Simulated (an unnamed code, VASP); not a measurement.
One calculation of P, two programs

```xyz
4
Lattice="1.4121 -5.8601 0.0000 1.4121 5.8601 0.0000 0.0000 0.0000 4.1669" Properties=species:S:1:pos:R:3 pbc="T T T"
P     1.4121    4.6133    3.8673
P     1.4121   -1.2468    2.3830
P     1.4121   -4.6133    0.2996
P     1.4121    1.2468    1.7838
```

Change from the starting cell: strain -0.1500 x Voigt [1, -1, 0, 0, 0, 0], atoms carried along.

Alike in both runs: task single point; functional PBE; dispersion D3(BJ); k mesh 16 × 16 × 12; occupations gaussian, width 0.15 eV; no spin polarisation.

```csv
,VASP,unnamed code
version,VASP 6.6.1,unnamed code
potentials or method,"VASP PAW PBE potentials, release 64 (P)","scalar-relativistic, plane waves, PAW"
plane-wave cutoff (eV),520,420
valence electrons in the cell,20,20
```

```tsv
	VASP	unnamed code	unnamed code less VASP
gap on the k mesh at the Fermi level (eV)	none	none	-
pressure (GPa)	15.1	15.5	+0.41
traceless stress, the component that is largest in VASP (GPa)	31.32	31.31	-0.011
rms of the force components (eV/Å)	0.688	0.741	+0.0536
```

Atom by atom the forces differ by 0.063 eV/Å (rms over components). A gap of «none» marks a metal or a gap that the smearing closes.

Run times:

- unnamed code: 15 s of wall time on 1 thread of an Intel Xeon 6975P-C (Granite Rapids), started by `dft run input.yaml --threads 1 --pin off --max-ram 2560MiB --backend cpu --events-out ev --progress --plain --runs-dir out`.

Each run was timed once on a host shared with other jobs, which can slow it. A run may also have computed things that aren't shown. The unnamed code was a development build.
